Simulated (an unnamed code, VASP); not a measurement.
In2SbN3 in VASP and in the unnamed code

```
In Sb N
1.0
     6.21127    0.00000    0.00000
     0.00000    6.21127    0.00000
     0.00000    0.00000    4.02986
In Sb N
2 1 3
Cartesian
  0.0000 3.1056 0.0000
  3.1056 0.0000 0.0000
  3.1056 3.1056 0.0000
  0.0000 0.0000 2.5756
  0.0000 0.0000 1.4543
  3.1056 3.1056 2.0149
```

Alike in both runs: functional PBE; k mesh 3 × 3 × 2; occupations gaussian, width 0.15 eV; no spin polarisation.

The unnamed code relaxed the structure, and its values are those at the end. VASP's run is a single point on that final structure, the one shown.

```csv
,VASP,unnamed code
version,VASP 6.6.1,unnamed code
potentials or method,"VASP PAW PBE potentials, release 64 (In_d, Sb, N)","scalar-relativistic, plane waves, PAW"
plane-wave cutoff (eV),600,420
valence electrons in the cell,46,56
```

|  | VASP | unnamed code | unnamed code less VASP |
| --- | --- | --- | --- |
| gap on the k mesh at the Fermi level (eV) | none | none | - |
| pressure (GPa) | 1.0 | 0.5 | -0.54 |
| rms of the force components (eV/Å) | 0.413 | 0.014 | -0.3992 |

A gap of «none» marks a metal or a gap that the smearing closes. One of these differences is far larger than is usual between the two programs; its cause wasn't traced. The functional is the same, so the differences come from potentials, cutoffs and numerics. VASP's potentials hold 46 valence electrons a cell and the unnamed code's 56, so a difference there can come from the potentials and not from the codes.

The k mesh is coarse, so the values compare programs but aren't converged. Neither program's run includes spin-orbit coupling. Noted on VASP's run: the standard files for N, O and F lose accuracy on very short bonds.

Run times:

|  | VASP | unnamed code |
| --- | --- | --- |
| wall time | not given | 31 s |
| run on | 1 core | 1 thread |
| processor | Intel Xeon 8481C | Arm Neoverse V2 |
| launch command | `mpirun -np 1 vasp_std > vasp.out` | `dft run input.yaml --threads 1 --pin off --max-ram 2560MiB --backend cpu --events-out ev --progress --plain --runs-dir out` |

Each run was timed once on a host shared with other jobs, which can slow it. The unnamed code's time covers its whole relaxation, of 16 steps. The unnamed code was a development build.
